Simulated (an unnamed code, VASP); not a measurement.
## Zr2CO2 in VASP and in the unnamed code

INCAR

```
SYSTEM = Zr2CO2
PREC     = Accurate       ! precision mode
ENCUT    = 520            ! plane-wave cutoff, eV
EDIFF    = 1E-6           ! SCF threshold, eV
ISMEAR   = 0              ! smearing method
SIGMA    = 0.04           ! smearing width, eV
LREAL    = .FALSE.        ! projectors in reciprocal space
LASPH    = .TRUE.         ! aspherical terms in the spheres
NELM     = 120            ! most SCF steps
ALGO     = Normal         ! electronic algorithm
ISIF     = 2              ! what is computed and relaxed
LWAVE    = .FALSE.        ! write WAVECAR
LCHARG   = .FALSE.        ! write CHGCAR
LDIPOL   = .TRUE.       
IDIPOL   = 3            
DIPOL    = 0.5 0.5 0.617
GGA      = PS             ! functional
IVDW     = 12             ! dispersion correction
NBANDS   = 28             ! bands
GGA_COMPAT= .FALSE.      
NELMDL   = -8
```

KPOINTS

```
regular mesh
0
G
  12 12 1
  0 0 0
```

POSCAR

```
Zr2CO2
1.0
    3.1813366854      0.0000000000      0.0000000000
   -1.5906683427      2.7551183875      0.0000000000
    0.0000000000      0.0000000000     26.0000000000
O Zr C
2 2 1
Direct
    0.0000000000      0.0000000000      0.5266307541
    0.3333333333      0.6666666667      0.7080741261
    0.3333333333      0.6666666667      0.5635307916
    0.0000000000      0.0000000000      0.6709938366
    0.6666666667      0.3333333333      0.6172260640
```

Input for the unnamed code:

```yaml
crystal:
  lattice:
    - [3.1813366854, 0.0, 0.0]
    - [-1.5906683427, 2.7551183875, 0.0]
    - [0.0, 0.0, 26.0]
  atoms:
    - { symbol: O, position: [0.0, 0.0, 0.5266307541] }
    - { symbol: Zr, position: [0.3333333333, 0.6666666667, 0.5635307916] }
    - { symbol: C, position: [0.6666666667, 0.3333333333, 0.617226064] }
    - { symbol: Zr, position: [0.0, 0.0, 0.6709938366] }
    - { symbol: O, position: [0.3333333333, 0.6666666667, 0.7080741261] }
basis:
  ecutwfc: 420
kpoints:
  mp_grid: { grid: [12, 12, 1] }
hamiltonian:
  xc: pbesol
  dispersion: d3bj
  pseudopotentials: { kind: paw, paw: { folder: soft_1 } }
scf:
  occupations: { method: gaussian, width: 0.04 }
  n_extra_bands: 7
  max_iter: 160
output:
  forces: true
  eigenvalues: true
  write_density: true
  write_potential: true
  elf: true
  volumetric_format: npy
efield:
  axis: 3
  dipole_correction: true
```

Alike in both runs: task single point; functional PBEsol; dispersion D3(BJ); k mesh 12 × 12 × 1; occupations gaussian, width 0.04 eV; no spin polarisation.

```csv
,VASP,unnamed code
version,VASP 6.6.1,unnamed code
potentials or method,"VASP PAW PBE potentials, release 64 (O, Zr_sv, C), cutoff 520 eV","scalar-relativistic, plane waves, PAW"
valence electrons in the cell,40,40
```

|  | VASP | unnamed code | unnamed code less VASP |
| --- | --- | --- | --- |
| gap on the k mesh at the Fermi level (eV) | 0.68 | 0.68 | +0.001 |
| least direct gap on the mesh (eV) | 1.59 | 1.60 | +0.002 |
| rms of the force components (eV/Å) | 0.033 | 0.024 | -0.0091 |

VASP's potentials were made for PBE, not for PBEsol, and the unnamed code warns of the same on its side. The unnamed code's warnings: xc potential rough in thin density.

Cost of the runs:

|  | VASP | unnamed code |
| --- | --- | --- |
| wall time | not given | 4.8 s |
| run on | 1 core | 2 threads |
| processor | Intel Xeon Platinum 8488C (Sapphire Rapids) | Intel Xeon 6975P-C (Granite Rapids) |
| launch command | `mpirun -np 1 vasp_std > vasp.out` | `dft run input.yaml --threads 2 --pin off --max-ram 5120MiB --backend cpu --events-out ev --progress --plain --runs-dir out` |

Each run was timed once on a shared host, so it is rough. A run may also have computed things that aren't shown. The unnamed code was a development build.
